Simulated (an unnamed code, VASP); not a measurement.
**Ge2BiP3 in VASP and in the unnamed code**

```
CELL_PARAMETERS angstrom
4.66342 0.00000 0.00000
-2.33171 4.03864 0.00000
0.00000 0.00000 6.24615
ATOMIC_POSITIONS crystal
Ge 0.66667 0.33333 0.36671
Ge 0.33333 0.66667 0.63329
Bi 0.00000 0.00000 0.00000
P 0.66667 0.33333 0.77501
P 0.33333 0.66667 0.22499
P 0.00000 0.00000 0.50000
```

Alike in both runs: functional PBE; k mesh 12 × 12 × 6; occupations gaussian, width 0.1 eV; no spin polarisation.

The unnamed code relaxed the structure, and its values are those at the end. VASP's run is a single point on that final structure, the one shown.

```csv
,VASP,unnamed code
version,VASP 6.6.1,unnamed code
potentials or method,"VASP PAW PBE potentials, release 64 (Ge_d, Bi_d, P)","scalar-relativistic, plane waves, PAW"
plane-wave cutoff (eV),520,420
valence electrons in the cell,58,58
```

```csv
,VASP,unnamed code,unnamed code less VASP
gap on the k mesh at the Fermi level (eV),none,none,-
pressure (GPa),0.0,0.0,+0.04
```

A gap of «none» marks a metal or a gap that the smearing closes.

Spin-orbit coupling is off throughout.

Time and hardware:

- unnamed code: 181 s of wall time on 1 thread of an Intel Xeon at 2.7 GHz, started by `dft run input.yaml --threads 1 --pin off --max-ram 2560MiB --backend cpu --events-out ev --progress --plain --runs-dir out`.

Each run was timed once on a host shared with other jobs, which can slow it. The unnamed code's time covers its whole relaxation, of 7 steps. The unnamed code was a development build.
